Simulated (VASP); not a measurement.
Input of a VASP 6.6.1 run:

INCAR

```
SYSTEM = BaO
  ALGO = Normal
  EDIFF = 1E-6
  ENCUT = 600
  GGA = PE
  GGA_COMPAT = .False.
  ISIF = 2
  ISMEAR = 0
  LASPH = .True.
  LCHARG = .True.
  LELF = .True.
  LREAL = .False.
  LVHAR = .True.
  LWAVE = .False.
  NBANDS = 15
  NELM = 120
  PREC = Accurate
  SIGMA = 0.02
```

File KPOINTS:

```
k-points
0
Gamma
  8 8 8
  0 0 0
```

The input POSCAR:

```
BaO
1.0
    0.0000000000      2.7869987901      2.7869987901
    2.7869987901      0.0000000000      2.7869987901
    2.7869987901      2.7869987901      0.0000000000
Ba O
1 1
Direct
    0.0000000000      0.0000000000      0.0000000000
    0.5000000000      0.5000000000      0.5000000000
```

Potentials or basis: VASP PAW PBE potentials, release 64 (Ba_sv, O).

Run with:

```sh
$ cat potpaw_PBE.64/Ba_sv/POTCAR potpaw_PBE.64/O/POTCAR > POTCAR
$ mpirun -np 1 vasp_std > vasp.out
```

(1) Predict the pressure.

(2) Estimate the band gap on the k mesh.

## Answers

(1) 1.5 GPa.

(2) 2.04 eV.

Caveat: spin-orbit coupling is left out, which moves the levels of the heavy elements.

Timing: the PBE single point behind this (2 atoms in its input) needed 20 s of wall time on one MPI rank of Intel Xeon 8259CL. The host was shared, so the time is rough.
